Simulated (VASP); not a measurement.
# ZrH2Br (P6_3mc) in VASP: a series of runs

Runs on ZrH2Br. Level: PBE. Tasks: relaxation of cell and atoms, single point.

Everything below comes from runs of VASP 6.6.1. Logs are shortened: lines on timing, memory, paths and dates and some standing lists are left out, and cuts for length are marked.

### Step 1. The cell of the first run

The structure is hexagonal, space group P6_3mc (No. 186). Conventional cell: a = 3.342 Å, b = 3.342 Å, c = 11.811 Å, α = 90.00°, β = 90.00°, γ = 120.00°. Zr (site symmetry 3m) has 6 H at 2.41 to 2.56 Å and 1 Br at 3.06 Å within 3.2 Å. Within 3.1 Å of H (site symmetry 3m) lie 3 Br at 2.37 Å and 3 Zr at 2.56 Å. Within 3.1 Å of H (site symmetry 3m) lie 3 Br at 2.38 Å and 3 Zr at 2.41 Å. Within 3.1 Å of Br (site symmetry 3m) lie 6 H at 2.37 to 2.38 Å and 1 Zr at 3.06 Å.

The cell was generated, and may not be a known phase.

### Step 2. Relaxation of cell and atoms, PBE

INCAR reads:

```
SYSTEM = ZrH2Br
ALGO = Normal ; EDIFF = 1E-6
EDIFFG = -0.04 ; ENCUT = 600
GGA = PE ; IBRION = 2
ISIF = 3 ; ISMEAR = 0
LASPH = .TRUE. ; LCHARG = .FALSE.
LREAL = .FALSE. ; LWAVE = .FALSE.
NELM = 60 ; NSW = 90
PREC = Accurate ; SIGMA = 0.1
```

KPOINTS reads:

```
k-points
0
G
  6 6 2
  0 0 0
```

POSCAR reads:

```
ZrH2Br
1.0
    3.3416190000      0.0000000000      0.0000000000
   -1.6708095000      2.8939269400      0.0000000000
    0.0000000000      0.0000000000     11.8105845500
Zr H Br
2 4 2
Direct
    0.6666666700      0.3333333300      0.7403630000
    0.3333333300      0.6666666700      0.2403630000
    0.6666666700      0.3333333300      0.3831390100
    0.0000000000      0.0000000000      0.6178460100
    0.0000000000      0.0000000000      0.1178460100
    0.3333333300      0.6666666700      0.8831390100
    0.6666666700      0.3333333300      0.9997119900
    0.3333333300      0.6666666700      0.4997119900
```

Potentials or basis: VASP PAW PBE potentials, release 64 (Zr_sv, H, Br).

Command:

```sh
> cat potpaw_PBE.64/Zr_sv/POTCAR potpaw_PBE.64/H/POTCAR potpaw_PBE.64/Br/POTCAR > POTCAR
> mpirun -np 1 vasp_std > vasp.out
```

OUTCAR:

```text
SYSTEM = ZrH2Br
   EDIFF = 1E-6
   EDIFFG = -0.04
   ENCUT = 600
   GGA = PE
   IBRION = 2
   ISIF = 3
   ISMEAR = 0
   LASPH = .TRUE.
   LREAL = .FALSE.
   NELM = 60
   NSW = 90
   PREC = Accurate

 ion  position               nearest neighbor table
   1  0.667  0.333  0.740-   7 3.06
   2  0.333  0.667  0.240-   8 3.06
   3  0.667  0.333  0.383-
   4  0.000  0.000  0.618-
   5  0.000  0.000  0.118-
   6  0.333  0.667  0.883-
   7  0.667  0.333  1.000-   1 3.06
   8  0.333  0.667  0.500-   2 3.06

  LATTYP: Found a hexagonal cell.
 ALAT       =     3.3416190000
 C/A-ratio  =     3.5343899319

  Lattice vectors:

 A1 = (   3.3416190000,   0.0000000000,   0.0000000000)
 A2 = (  -1.6708095000,   2.8939269400,   0.0000000000)
 A3 = (   0.0000000000,   0.0000000000,  11.8105845500)

Analysis of symmetry for initial positions (statically):
=====================================================================
 Subroutine PRICEL returns:
 Original cell was already a primitive cell.

 Routine SETGRP: Setting up the symmetry group for a
 hexagonal supercell.

 Subroutine GETGRP returns: Found 12 space group operations
 (whereof  6 operations were pure point group operations)
 out of a pool of 24 trial point group operations.

The static configuration has the point symmetry C_3v.
 The point group associated with its full space group is C_6v.

Analysis of symmetry for dynamics (positions and initial velocities):
=====================================================================
 Subroutine PRICEL returns:
 Original cell was already a primitive cell.

 Routine SETGRP: Setting up the symmetry group for a
 hexagonal supercell.

 Subroutine GETGRP returns: Found 12 space group operations
 (whereof  6 operations were pure point group operations)
 out of a pool of 24 trial point group operations.

The dynamic configuration has the point symmetry C_3v.
 The point group associated with its full space group is C_6v.

 Subroutine INISYM returns: Found 12 space group operations
 (whereof  6 operations are pure point group operations),
 and found     1 'primitive' translations

----------------------------------------------------------------------------------------

                                     Primitive cell

  volume of cell :     114.2131

  direct lattice vectors                    reciprocal lattice vectors
     3.341619000  0.000000000  0.000000000     0.299256139  0.172775613  0.000000000
    -1.670809500  2.893926940  0.000000000     0.000000000  0.345551225  0.000000000
     0.000000000  0.000000000 11.810584550     0.000000000  0.000000000  0.084669814

  length of vectors
     3.341619000  3.341618997 11.810584550     0.345551225  0.345551225  0.084669814

  position of ions in fractional coordinates (direct lattice)
     0.666666670  0.333333330  0.740363000
     0.333333330  0.666666670  0.240363000
     0.666666670  0.333333330  0.383139010
     0.000000000  0.000000000  0.617846010
     0.000000000  0.000000000  0.117846010
     0.333333330  0.666666670  0.883139010
     0.666666670  0.333333330  0.999711990
     0.333333330  0.666666670  0.499711990

  ion indices of the primitive-cell ions
   primitive index   ion index
                 1           1
                 2           2
                 3           3
                 4           4
                 5           5
                 6           6
                 7           7
                 8           8

----------------------------------------------------------------------------------------

 KPOINTS: k-points

Automatic generation of k-mesh.
 Grid dimensions read from file:
 generate k-points for:    6    6    2

 Generating k-lattice:

  Cartesian coordinates                     Fractional coordinates (reciprocal lattice)
     0.049876023  0.028795935  0.000000000     0.166666667  0.000000000  0.000000000
     0.000000000  0.057591871  0.000000000     0.000000000  0.166666667  0.000000000
     0.000000000  0.000000000  0.042334907     0.000000000  0.000000000  0.500000000

  Length of vectors
     0.057591871  0.057591871  0.042334907

  Shift w.r.t. Gamma in fractional coordinates (k-lattice)
     0.000000000  0.000000000  0.000000000

 Subroutine IBZKPT returns following result:
 ===========================================

 Found     14 irreducible k-points:

 Following reciprocal coordinates:
            Coordinates               Weight
  0.000000  0.000000  0.000000      1.000000
  0.166667  0.000000  0.000000      6.000000
  0.333333  0.000000  0.000000      6.000000
  0.500000  0.000000  0.000000      3.000000
  0.166667  0.166667  0.000000      6.000000
  0.333333  0.166667  0.000000     12.000000
  0.333333  0.333333  0.000000      2.000000
  0.000000  0.000000  0.500000      1.000000
  0.166667  0.000000  0.500000      6.000000
  0.333333  0.000000  0.500000      6.000000
  0.500000  0.000000  0.500000      3.000000
  0.166667  0.166667  0.500000      6.000000
  0.333333  0.166667  0.500000     12.000000
  0.333333  0.333333  0.500000      2.000000
   k-points           NKPTS =     14   k-points in BZ     NKDIM =     14   number of bands    NBANDS=     26
   number of dos      NEDOS =    301   number of ions     NIONS =      8
   total plane-waves  NPLWV =  75264
   dimension x,y,z NGX =    28 NGY =   28 NGZ =   96
   dimension x,y,z NGXF=    56 NGYF=   56 NGZF=  192
   ions per type =               2   4   2
   NGX,Y,Z   is equivalent  to a cutoff of  13.93, 13.93, 13.51 a.u.
   NGXF,Y,Z  is equivalent  to a cutoff of  27.86, 27.86, 27.03 a.u.
 SYSTEM =  ZrH2Br
   PREC   = accura    normal or accurate (medium, high low for compatibility)
   ISTART =      0    job   : 0-new  1-cont  2-samecut
   ICHARG =      2    charge: 1-file 2-atom 10-const
   ISPIN  =      1    spin polarized calculation?
   LNONCOLLINEAR =      F non collinear calculations
   LSORBIT =      F    spin-orbit coupling
   LASPH  =      T    aspherical Exc in radial PAW
   ENCUT  =  600.0 eV  44.10 Ry    6.64 a.u.   6.67  6.67 23.59*2*pi/ulx,y,z
   NELM   =     60;   NELMIN=  2; NELMDL= -5     # of ELM steps
   EDIFF  = 0.1E-05   stopping-criterion for ELM
   LREAL  =      F    real-space projection
   EDIFFG = -.4E-01   stopping-criterion for IOM
   NSW    =     90    number of steps for IOM
   IBRION =      2    ionic relax: 0-MD 1-quasi-New 2-CG
   NFREE  =      1    steps in history (QN), initial steepest desc. (CG)
   ISIF   =      3    stress and relaxation
   ISYM   =      2    0-nonsym 1-usesym 2-fastsym
   POTIM  = 0.5000    time-step for ionic-motion
   TEBEG  =    0.0;   TEEND  =   0.0 temperature during run
   PSTRESS=    0.0 pullay stress
   NELECT =      42.0000    total number of electrons
   NUPDOWN=      -1.0000    fix difference up-down
   EMIN   =  10.00;   EMAX   =-10.00  energy-range for DOS
   EFERMI =   0.00;   METHOD = LEGACY
   ISMEAR =     0;   SIGMA  =   0.10  broadening in eV -4-tet -1-fermi 0-gaus
   EFERMI_NEDOS =   21; number of points for ismear=-14 and -15
   IALGO  =     38    algorithm
   IMIX   =      4    mixing-type and parameters
     AMIX     =   0.40;   BMIX     =  1.00
     AMIX_MAG =   1.60;   BMIX_MAG =  1.00
  volume/ion in A,a.u.               =      14.28        96.34
  Fermi-wavevector in a.u.,A,eV,Ry     =   1.172877  2.216417 18.716739  1.375641
  Thomas-Fermi vector in A             =   2.309299
   LORBIT       =      0    0 simple, 1 ext, 2 COOP (PROOUT), +10 PAW based schemes
   GGA     = PE    functional components
   LHFCALC =     F    Hartree Fock is set to
   AEXX    =    0.0000 exact exchange contribution
   IVDW    =     0    specifies the selected vdW correction
   LEPSILON=     F    determine dielectric tensor
   LRPA    =     F    only Hartree local field effects (RPA)
 conjugate gradient relaxation of ions
 non-spin polarized calculation
 Gauss-broadening in eV      SIGMA  =   0.10
  energy-cutoff  :      600.00
  volume of cell :      114.21
 maximum number of plane-waves:      3851
 NGX is ok and might be reduce to    28

--------------------------------------- Ionic step        1  -------------------------------------------

 number of electron      41.9999999 magnetization

 Free energy of the ion-electron system (eV)
  ---------------------------------------------------
  ext. energy  EPLUGINS =         0.00000000
  ---------------------------------------------------
  free energy    TOTEN  =       -32.21869294 eV

  energy without entropy =      -32.19620977  energy(sigma->0) =      -32.20745136

------------------------ aborting loop because EDIFF is reached ----------------------------------------

  FORCE on cell =-STRESS in cart. coord.  units (eV):
  Direction    XX          YY          ZZ          XY          YZ          ZX
  --------------------------------------------------------------------------------------
  -------------------------------------------------------------------------------------
  Total       -0.7925595     -0.7925595    -13.2416707      0.0000000      0.0000000      0.0000000
  in kB      -11.1179968    -11.1179968   -185.7537017      0.0000000      0.0000000      0.0000000
  external PRESSURE =     -69.3298984 kB  Pullay stress =       0.0000000 kB
[... 107 lines left out ...]
  FREE ENERGIE OF THE ION-ELECTRON SYSTEM (eV)
  ---------------------------------------------------
  free  energy   TOTEN  =       -34.5724366312 eV

  energy  without entropy=      -34.5370525900  energy(sigma->0) =      -34.55474461

[... ionic steps 4 to 16 ...]

--------------------------------------- Ionic step       17  -------------------------------------------

 number of electron      41.9999998 magnetization

------------------------ aborting loop because EDIFF is reached ----------------------------------------

  FORCE on cell =-STRESS in cart. coord.  units (eV):
  Direction    XX          YY          ZZ          XY          YZ          ZX
  --------------------------------------------------------------------------------------
  -------------------------------------------------------------------------------------
  Total        0.3572811      0.3572811     -0.0586963     -0.0000000      0.0000000     -0.0000000
  in kB        5.4341836      5.4341835     -0.8927614     -0.0000000      0.0000000     -0.0000000
  external PRESSURE =       3.3252019 kB  Pullay stress =       0.0000000 kB
[... 69 lines left out ...]
  energy  without entropy=      -38.2944622306  energy(sigma->0) =      -38.30678768

--------------------------------------- Ionic step       19  -------------------------------------------

 number of electron      41.9999997 magnetization

 Free energy of the ion-electron system (eV)
  ---------------------------------------------------
  ext. energy  EPLUGINS =         0.00000000
  ---------------------------------------------------
  free energy    TOTEN  =       -38.32058968 eV

  energy without entropy =      -38.29674845  energy(sigma->0) =      -38.30866907

 E-fermi :   7.2566     XC(G=0): -10.3099

 val. band max:        7.2431766229   @ k =   0.3333   0.1667   0.0000
 cond. band min:       7.3157821673   @ k =   0.1667   0.0000   0.0000
 fundamental gap:      0.0726055444
 Fermi energy:         7.2565535094

 k-point     1 :       0.0000    0.0000    0.0000
  band No.  band energies     occupation
      1     -43.0037      2.00000
      2     -43.0035      2.00000
      3     -21.2584      2.00000
      4     -21.2368      2.00000
      5     -20.7928      2.00000
      6     -20.7928      2.00000
[... 430 lines left out ...]
  FREE ENERGIE OF THE ION-ELECTRON SYSTEM (eV)
  ---------------------------------------------------
  free  energy   TOTEN  =       -38.3205896791 eV

  energy  without entropy=      -38.2967484548  energy(sigma->0) =      -38.30866907

 reached required accuracy - stopping structural energy minimisation
```

Run time: 9.4 min. Hardware: 1 thread of Intel Xeon Platinum 8488C (Sapphire Rapids), shared host; peak memory 0.3 GiB.

Results:

```yaml
Free_energy: -38.3206 eV
Relaxed_volume: 13.22 Å³/atom
Relaxed_cell: a = 3.516 Å, b = 3.516 Å, c = 9.876 Å, α = 90.00°, β = 90.00°, γ = 120.00°
Space_group_after_relaxing_to_0.1_Å: P6_3mc (No. 186)
Energy_gained_by_relaxing: 762.7 meV/atom
Ionic_steps: 19
Pressure_after_relaxing: 0.0 GPa
Largest_force_after_relaxing: 0.025 eV/Å
Band_gap_on_the_k_mesh: zero (bands 21 and 22 overlap by 0.96 eV)
```

Forces in eV/Å, atoms in the order of the input:
```
Zr   0.000  0.000  0.025
Zr   0.000  0.000  0.025
H    0.000  0.000 -0.007
H    0.000  0.000  0.000
H    0.000  0.000  0.000
H    0.000  0.000 -0.007
Br   0.000  0.000 -0.018
Br   0.000  0.000 -0.018
```

Step by step:
```csv
step,energy change (eV),largest force (eV/Å),pressure (GPa),volume (Å³)
1,0.0000,2.1043,-6.93,114.21
2,-1.7007,2.3611,-1.46,104.09
3,-2.3537,2.2643,14.85,91.31
4,-2.4464,2.3336,9.45,94.38
5,-3.5948,1.8628,7.35,96.09
6,-5.4598,0.8678,3.31,100.99
7,-5.5903,0.6166,2.48,102.78
8,-5.9931,0.3847,-0.85,106.72
9,-6.0260,0.2793,-1.69,108.48
10,-6.0263,0.2915,-1.61,108.27
11,-6.0518,0.2324,0.39,105.74
12,-6.0522,0.2249,0.67,105.40
13,-6.0732,0.1775,0.55,105.27
14,-6.0896,0.1156,0.35,105.00
15,-6.0966,0.1107,-0.21,105.78
16,-6.0972,0.1090,-0.42,106.09
17,-6.1004,0.0391,0.33,105.34
18,-6.1004,0.0464,0.25,105.42
19,-6.1019,0.0249,0.04,105.74
```

Final structure:
```cif
data_structure
_symmetry_space_group_name_H-M 'P 1'
_symmetry_Int_Tables_number 1
_cell_length_a 3.5161
_cell_length_b 3.5161
_cell_length_c 9.8760
_cell_angle_alpha 90.000
_cell_angle_beta 90.000
_cell_angle_gamma 120.000
_cell_volume 105.74
loop_
_atom_site_label
_atom_site_type_symbol
_atom_site_fract_x
_atom_site_fract_y
_atom_site_fract_z
_atom_site_occupancy
Zr1 Zr 0.66667 0.33333 0.72224 1
Zr2 Zr 0.33333 0.66667 0.22224 1
H1 H 0.66667 0.33333 0.28519 1
H2 H 0.00000 0.00000 0.72587 1
H3 H 0.00000 0.00000 0.22587 1
H4 H 0.33333 0.66667 0.78519 1
Br1 Br 0.66667 0.33333 0.00776 1
Br2 Br 0.33333 0.66667 0.50776 1
```

Caveat: the k points lie up to 0.34 Å⁻¹ apart in the final cell, too coarse for converged energies and pressures of a metal; a cell axis changed by over 15 % at a fixed basis, so the end point is rough.

### Step 3. Single point, PBE, collinear spin

This run uses another cell than the first one, of 13.21 Å³/atom.

INCAR reads:

```
SYSTEM = ZrH2Br
  PREC = Accurate
  ENCUT = 520
  EDIFF = 1E-6
  ISMEAR = 0
  SIGMA = 0.1
  LREAL = .FALSE.
  LASPH = .TRUE.
  NELM = 150
  ALGO = Normal
  ISIF = 2
  LWAVE = .FALSE.
  LCHARG = .FALSE.
  ISPIN = 2
  MAGMOM = 1 1 0 0 0 0 0 0
  LORBIT = 11
  LMAXMIX = 4
  GGA = PE
  NBANDS = 35
```

KPOINTS reads:

```
regular mesh
0
G
  6 6 2
  0 0 0
```

POSCAR reads:

```
ZrH2Br
1.0
    3.5174652391      0.0000000000      0.0000000000
   -1.7587326196      3.0462142540      0.0000000000
    0.0000000000      0.0000000000      9.8630014224
Zr H Br
2 4 2
Direct
    0.6666666667      0.3333333333      0.7223606303
    0.3333333333      0.6666666667      0.2223606303
    0.6666666667      0.3333333333      0.2848311904
    0.0000000000      0.0000000000      0.7262206987
    0.0000000000      0.0000000000      0.2262206987
    0.3333333333      0.6666666667      0.7848311904
    0.6666666667      0.3333333333      0.0076474906
    0.3333333333      0.6666666667      0.5076474906
```

Potentials or basis: VASP PAW PBE potentials, release 64 (Zr_sv, H, Br).

Command:

```sh
> cat potpaw_PBE.64/Zr_sv/POTCAR potpaw_PBE.64/H/POTCAR potpaw_PBE.64/Br/POTCAR > POTCAR
> mpirun -np 1 vasp_std > vasp.out
```

Run time: 2.2 min. Hardware: 1 thread of Intel Xeon Platinum 8488C (Sapphire Rapids), shared host; peak memory 0.32 GiB.

The run converged. Its results:

| Property | Result |
| --- | --- |
| Free energy | -38.3197 eV |
| Pressure | 0.0 GPa |
| Largest force | 0.017 eV/Å |
| Band gap on the k mesh | zero (filled and empty bands overlap) |
| Net moment | 0.00 μB per cell |
| Valence electrons inside the program's atomic spheres | Zr 9.72; H 0.55, 0.58 (each value once); Br 4.89 |

Forces in eV/Å, atoms in the order of the input:
```
Zr   0.000  0.000  0.017
Zr   0.000  0.000  0.017
H    0.000  0.000  0.003
H    0.000  0.000 -0.002
H    0.000  0.000 -0.002
H    0.000  0.000  0.003
Br   0.000  0.000 -0.017
Br   0.000  0.000 -0.017
```

Stress tensor (GPa, compression positive):
```
-0.05  0.00  0.00
 0.00 -0.05  0.00
 0.00  0.00  0.16
```

Levels at points of the mesh, in eV from the Fermi level:
Spin up:
```tsv
k point	band 17	band 18	band 19	band 20	band 21	band 22	band 23	band 24	band 25	band 26
(0.00, 0.00, 0.00)	-3.52	-3.52	-1.21	-0.96	-0.59	-0.59	-0.44	-0.44	1.00	1.00
(0.50, 0.00, 0.00)	-4.60	-4.54	-4.35	-4.24	-0.20	0.10	0.55	1.79	2.26	2.26
(0.00, 0.00, 0.50)	-3.61	-3.61	-1.08	-1.08	-0.52	-0.52	-0.52	-0.52	1.11	1.11
(0.50, 0.00, 0.50)	-4.57	-4.57	-4.40	-4.40	0.37	0.37	1.12	1.12	1.66	1.66
```
Spin down:
```tsv
k point	band 17	band 18	band 19	band 20	band 21	band 22	band 23	band 24	band 25	band 26
(0.00, 0.00, 0.00)	-3.52	-3.52	-1.21	-0.96	-0.59	-0.59	-0.44	-0.44	1.00	1.00
(0.50, 0.00, 0.00)	-4.60	-4.54	-4.35	-4.24	-0.20	0.10	0.55	1.79	2.26	2.27
(0.00, 0.00, 0.50)	-3.61	-3.61	-1.08	-1.08	-0.52	-0.52	-0.52	-0.52	1.11	1.11
(0.50, 0.00, 0.50)	-4.57	-4.57	-4.40	-4.40	0.37	0.37	1.12	1.12	1.66	1.66
```

The gap in the log of VASP goes by the Fermi energy; the results here count the filled bands.